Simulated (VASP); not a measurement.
# Hf (P6_3/mmc) in VASP: single point with r2SCAN+rVV10

Aim: the single point of Hf with r2SCAN+rVV10.

Everything below comes from runs of VASP 6.6.1. Logs are shortened: lines on timing, memory, paths and dates and some standing lists are left out, and cuts for length are marked.

### 1 The cell of the first run

Symmetry: P6_3/mmc, No. 194, hexagonal system. The conventional cell has a = 3.186 Å, b = 3.186 Å, c = 5.025 Å, α = 90.00°, β = 90.00°, γ = 120.00°. Within 4.1 Å of Hf (site symmetry -6m2) lie 12 Hf at 3.11 to 3.19 Å.

### 2 Single point, r2SCAN+rVV10

Input file POSCAR:

```
Hf
1.0
    3.1856369425      0.0000000000      0.0000000000
   -1.5928184712      2.7588425194      0.0000000000
    0.0000000000      0.0000000000      5.0251657180
Hf
2
Direct
    0.3333333333      0.6666666667      0.2500000000
    0.6666666667      0.3333333333      0.7500000000
```

Input file INCAR.step1:

```
SYSTEM = Hf
  PREC = Accurate
  ENCUT = 550
  ISMEAR = 0
  SIGMA = 0.1
  LREAL = .FALSE.
  LASPH = .TRUE.
  NELM = 120
  NBANDS = 17
  GGA = PE
  ALGO = Normal
  EDIFF = 1E-5
  LWAVE = .TRUE.
  LCHARG = .FALSE.
  GGA_COMPAT = .FALSE.
```

Input file INCAR.step2:

```
SYSTEM = Hf
  PREC = Accurate
  ENCUT = 550
  EDIFF = 1E-6
  ISMEAR = 0
  SIGMA = 0.1
  LREAL = .FALSE.
  LASPH = .TRUE.
  NELM = 120
  ALGO = Normal
  ISIF = 2
  LWAVE = .FALSE.
  LCHARG = .FALSE.
  METAGGA = R2SCAN
  LMIXTAU = .TRUE.
  LUSE_VDW = .TRUE.
  IVDW_NL = 2
  BPARAM = 11.95
  CPARAM = 0.0093
  NBANDS = 17
  ISTART = 1
  GGA_COMPAT = .FALSE.
```

Input file KPOINTS:

```
Automatic mesh
0
G
  15 15 8
  0 0 0
```

Potentials or basis: VASP PAW PBE potentials, release 64 (Hf_pv).

Run with:

```sh
cat potpaw_PBE.64/Hf_pv/POTCAR > POTCAR
cp INCAR.step1 INCAR
mpirun -np 1 vasp_std > vasp.out
cp INCAR.step2 INCAR
mpirun -np 1 vasp_std > vasp.out
```

OUTCAR:

```text
SYSTEM = Hf
   PREC = Accurate
   ENCUT = 550
   EDIFF = 1E-6
   ISMEAR = 0
   LREAL = .FALSE.
   LASPH = .TRUE.
   NELM = 120
   ISIF = 2
   METAGGA = R2SCAN
   IVDW_NL = 2
   BPARAM = 11.95
   ISTART = 1

 ion  position               nearest neighbor table
   1  0.333  0.667  0.250-   2 3.11   2 3.11   2 3.11   2 3.11   2 3.11   2 3.11
   2  0.667  0.333  0.750-   1 3.11   1 3.11   1 3.11   1 3.11   1 3.11   1 3.11

  LATTYP: Found a hexagonal cell.
 ALAT       =     3.1856369425
 C/A-ratio  =     1.5774445766

  Lattice vectors:

 A1 = (   3.1856369425,   0.0000000000,   0.0000000000)
 A2 = (  -1.5928184712,   2.7588425194,   0.0000000000)
 A3 = (   0.0000000000,   0.0000000000,   5.0251657180)

Analysis of symmetry for initial positions (statically):
=====================================================================
 Subroutine PRICEL returns:
 Original cell was already a primitive cell.

 Routine SETGRP: Setting up the symmetry group for a
 hexagonal supercell.

 Subroutine GETGRP returns: Found 24 space group operations
 (whereof 12 operations were pure point group operations)
 out of a pool of 24 trial point group operations.

The static configuration has the point symmetry D_3d.
 The point group associated with its full space group is D_6h.

Analysis of symmetry for dynamics (positions and initial velocities):
=====================================================================
 Subroutine PRICEL returns:
 Original cell was already a primitive cell.

 Routine SETGRP: Setting up the symmetry group for a
 hexagonal supercell.

 Subroutine GETGRP returns: Found 24 space group operations
 (whereof 12 operations were pure point group operations)
 out of a pool of 24 trial point group operations.

The dynamic configuration has the point symmetry D_3d.
 The point group associated with its full space group is D_6h.

 Subroutine INISYM returns: Found 24 space group operations
 (whereof 12 operations are pure point group operations),
 and found     1 'primitive' translations

----------------------------------------------------------------------------------------

                                     Primitive cell

  volume of cell :      44.1645

  direct lattice vectors                    reciprocal lattice vectors
     3.185636942  0.000000000  0.000000000     0.313908966  0.181235426  0.000000000
    -1.592818471  2.758842519  0.000000000     0.000000000  0.362470853  0.000000000
     0.000000000  0.000000000  5.025165718     0.000000000  0.000000000  0.198998412

  length of vectors
     3.185636942  3.185636942  5.025165718     0.362470853  0.362470853  0.198998412

  position of ions in fractional coordinates (direct lattice)
     0.333333333  0.666666667  0.250000000
     0.666666667  0.333333333  0.750000000

  ion indices of the primitive-cell ions
   primitive index   ion index
                 1           1
                 2           2

----------------------------------------------------------------------------------------

 KPOINTS: Automatic mesh

Automatic generation of k-mesh.
 Grid dimensions read from file:
 generate k-points for:   15   15    8

 Generating k-lattice:

  Cartesian coordinates                     Fractional coordinates (reciprocal lattice)
     0.020927264  0.012082362  0.000000000     0.066666667  0.000000000  0.000000000
     0.000000000  0.024164724  0.000000000     0.000000000  0.066666667  0.000000000
     0.000000000  0.000000000  0.024874802     0.000000000  0.000000000  0.125000000

  Length of vectors
     0.024164724  0.024164724  0.024874802

  Shift w.r.t. Gamma in fractional coordinates (k-lattice)
     0.000000000  0.000000000  0.000000000

 Subroutine IBZKPT returns following result:
 ===========================================

 Found    135 irreducible k-points:

 Following reciprocal coordinates:
            Coordinates               Weight
  0.000000  0.000000  0.000000      1.000000
  0.066667 -0.000000  0.000000      6.000000
  0.133333 -0.000000  0.000000      6.000000
  0.200000 -0.000000  0.000000      6.000000
  0.266667 -0.000000  0.000000      6.000000
  0.333333 -0.000000  0.000000      6.000000
[... 16 lines left out ...]
  0.333333  0.200000  0.000000     12.000000
  0.400000  0.200000  0.000000      6.000000
 [... further k-points ...]
   k-points           NKPTS =    135   k-points in BZ     NKDIM =    135   number of bands    NBANDS=     17
   number of dos      NEDOS =    301   number of ions     NIONS =      2
   total plane-waves  NPLWV =  23040
   dimension x,y,z NGX =    24 NGY =   24 NGZ =   40
   dimension x,y,z NGXF=    48 NGYF=   48 NGZF=   80
   ions per type =               2
   NGX,Y,Z   is equivalent  to a cutoff of  12.52, 12.52, 13.23 a.u.
   NGXF,Y,Z  is equivalent  to a cutoff of  25.05, 25.05, 26.47 a.u.
 SYSTEM =  Hf
   PREC   = accura    normal or accurate (medium, high low for compatibility)
   ISTART =      1    job   : 0-new  1-cont  2-samecut
   ICHARG =      0    charge: 1-file 2-atom 10-const
   ISPIN  =      1    spin polarized calculation?
   LNONCOLLINEAR =      F non collinear calculations
   LSORBIT =      F    spin-orbit coupling
   LASPH  =      T    aspherical Exc in radial PAW
   ENCUT  =  550.0 eV  40.42 Ry    6.36 a.u.   6.09  6.09  9.61*2*pi/ulx,y,z
   NELM   =    120;   NELMIN=  2; NELMDL=  0     # of ELM steps
   EDIFF  = 0.1E-05   stopping-criterion for ELM
   LREAL  =      F    real-space projection
   EDIFFG = 0.1E-04   stopping-criterion for IOM
   NSW    =      0    number of steps for IOM
   IBRION =     -1    ionic relax: 0-MD 1-quasi-New 2-CG
   NFREE  =      0    steps in history (QN), initial steepest desc. (CG)
   ISIF   =      2    stress and relaxation
   ISYM   =      2    0-nonsym 1-usesym 2-fastsym
   POTIM  = 0.5000    time-step for ionic-motion
   TEBEG  =    0.0;   TEEND  =   0.0 temperature during run
   PSTRESS=    0.0 pullay stress
   NELECT =      20.0000    total number of electrons
   NUPDOWN=      -1.0000    fix difference up-down
   EMIN   =  10.00;   EMAX   =-10.00  energy-range for DOS
   EFERMI =   0.00;   METHOD = LEGACY
   ISMEAR =     0;   SIGMA  =   0.10  broadening in eV -4-tet -1-fermi 0-gaus
   EFERMI_NEDOS =   21; number of points for ismear=-14 and -15
   IALGO  =     38    algorithm
   IMIX   =      4    mixing-type and parameters
     AMIX     =   0.40;   BMIX     =  1.00
     AMIX_MAG =   1.60;   BMIX_MAG =  1.00
  volume/ion in A,a.u.               =      22.08       149.02
  Fermi-wavevector in a.u.,A,eV,Ry     =   1.257169  2.375705 21.503650  1.580474
  Thomas-Fermi vector in A             =   2.390841
   LORBIT       =      0    0 simple, 1 ext, 2 COOP (PROOUT), +10 PAW based schemes
   METAGGA = R2SCAN    functional components
   LHFCALC =     F    Hartree Fock is set to
   AEXX    =    0.0000 exact exchange contribution
   IVDW_NL    =     2    kernel type
   BPARAM     =11.9500
   IVDW    =     0    specifies the selected vdW correction
   LEPSILON=     F    determine dielectric tensor
   LRPA    =     F    only Hartree local field effects (RPA)
 non-spin polarized calculation
 Gauss-broadening in eV      SIGMA  =   0.10
  energy-cutoff  :      550.00
  volume of cell :       44.16
 maximum number of plane-waves:      1317
   NGX = 13   NGY = 13   NGZ = 19

 number of electron      20.0000001 magnetization

 Free energy of the ion-electron system (eV)
  ---------------------------------------------------
  ext. energy  EPLUGINS =         0.00000000
  ---------------------------------------------------
  free energy    TOTEN  =       -89.95518496 eV

  energy without entropy =      -89.94913549  energy(sigma->0) =      -89.95216023

 E-fermi :   4.9247     XC(G=0): -12.2378

 val. band max:        4.9032440198   @ k =   0.0667   0.0667   0.0000
 cond. band min:       4.9458599808   @ k =   0.3333   0.3333   0.2500
 fundamental gap:      0.0426159611
 Fermi energy:         4.9247088041

 k-point     1 :       0.0000    0.0000    0.0000
  band No.  band energies     occupation
      1     -27.3088      2.00000
      2     -26.5022      2.00000
      3     -26.5022      2.00000
      4     -26.3676      2.00000
      5     -26.3657      2.00000
      6     -26.3657      2.00000
[... 9 lines left out ...]
     16       7.8493      0.00000
     17      10.6442      0.00000

 k-point     2 :       0.0667   -0.0000    0.0000
  band No.  band energies     occupation
      1     -27.2963      2.00000
      2     -26.5287      2.00000
      3     -26.5112      2.00000
      4     -26.3938      2.00000
      5     -26.3733      2.00000
      6     -26.3690      2.00000
[... 9 lines left out ...]
     16       7.7077      0.00000
     17      10.7596      0.00000

 k-point     3 :       0.1333   -0.0000    0.0000
  band No.  band energies     occupation
      1     -27.2596      2.00000
      2     -26.6039      2.00000
      3     -26.5359      2.00000
      4     -26.4717      2.00000
      5     -26.3905      2.00000
      6     -26.3791      2.00000
[... 9 lines left out ...]
     16       7.6372      0.00000
     17      11.0253      0.00000

 k-point     4 :       0.2000   -0.0000    0.0000
  band No.  band energies     occupation
      1     -27.2021      2.00000
      2     -26.7149      2.00000
      3     -26.5828      2.00000
      4     -26.5711      2.00000
      5     -26.4192      2.00000
      6     -26.3951      2.00000
[... 9 lines left out ...]
     16       8.2326      0.00000
     17      11.3130      0.00000
[... 343 lines left out ...]
      1     -26.9789      2.00000
      2     -26.9502      2.00000
      3     -26.9040      2.00000
      4     -26.7099      2.00000
      5     -26.5748      2.00000
      6     -26.5581      2.00000
[... 9 lines left out ...]
     16      11.3357      0.00000
     17      11.6038      0.00000

 k-point    23 :       0.3333    0.2000    0.0000
  band No.  band energies     occupation
      1     -27.0341      2.00000
      2     -26.9047      2.00000
      3     -26.8801      2.00000
      4     -26.7702      2.00000
      5     -26.6289      2.00000
      6     -26.5864      2.00000
[... 9 lines left out ...]
     16      11.3200      0.00000
     17      12.2232      0.00000

 k-point    24 :       0.4000    0.2000    0.0000
  band No.  band energies     occupation
      1     -27.0533      2.00000
      2     -26.8974      2.00000
      3     -26.8460      2.00000
      4     -26.7995      2.00000
      5     -26.6572      2.00000
      6     -26.5961      2.00000
[... 9 lines left out ...]
     16      11.3135      0.00000
     17      11.7920      0.00000

 [... further k-points ...]

------------------------ aborting loop because EDIFF is reached ----------------------------------------

  FORCE on cell =-STRESS in cart. coord.  units (eV):
  Direction    XX          YY          ZZ          XY          YZ          ZX
  --------------------------------------------------------------------------------------
  -------------------------------------------------------------------------------------
  Total       -0.0054247     -0.0054247     -0.0338411     -0.0000000     -0.0000000     -0.0000000
  in kB       -0.1967958     -0.1967958     -1.2276682     -0.0000000     -0.0000000     -0.0000000
  external PRESSURE =      -0.5404199 kB  Pullay stress =       0.0000000 kB

 VOLUME and BASIS-vectors are now :
 -----------------------------------------------------------------------------
  energy-cutoff  :      550.00
  volume of cell :       44.16
      direct lattice vectors                 reciprocal lattice vectors
     3.185636942  0.000000000  0.000000000     0.313908966  0.181235426  0.000000000
    -1.592818471  2.758842519  0.000000000     0.000000000  0.362470853  0.000000000
     0.000000000  0.000000000  5.025165718     0.000000000  0.000000000  0.198998412

 POSITION                                       TOTAL-FORCE (eV/Angst)
 -----------------------------------------------------------------------------------
     -0.00000      1.83923      1.25629         0.000000     -0.000000      0.000000
      1.59282      0.91961      3.76887        -0.000000      0.000000      0.000000
 -----------------------------------------------------------------------------------
    total drift:                                0.000000     -0.000000      0.000000

  FREE ENERGIE OF THE ION-ELECTRON SYSTEM (eV)
  ---------------------------------------------------
  free  energy   TOTEN  =       -89.9551849557 eV

  energy  without entropy=      -89.9491354947  energy(sigma->0) =      -89.95216023
```

Wall time 4.4 min (1 thread of Intel Xeon (Emerald Rapids), shared host); peak memory 0.34 GiB.

What came out:

```yaml
Free_energy: -89.9552 eV
Pressure: -0.1 GPa
Band_gap_on_the_k_mesh: zero (bands 10 and 11 overlap by 1.77 eV)
```

Caveat: the PAW data sets were made with another functional, which shifts forces and pressure a little; spin-orbit coupling is left out, which moves the levels of the heavy elements.

The gap in the log of VASP goes by the Fermi energy; the results here count the filled bands.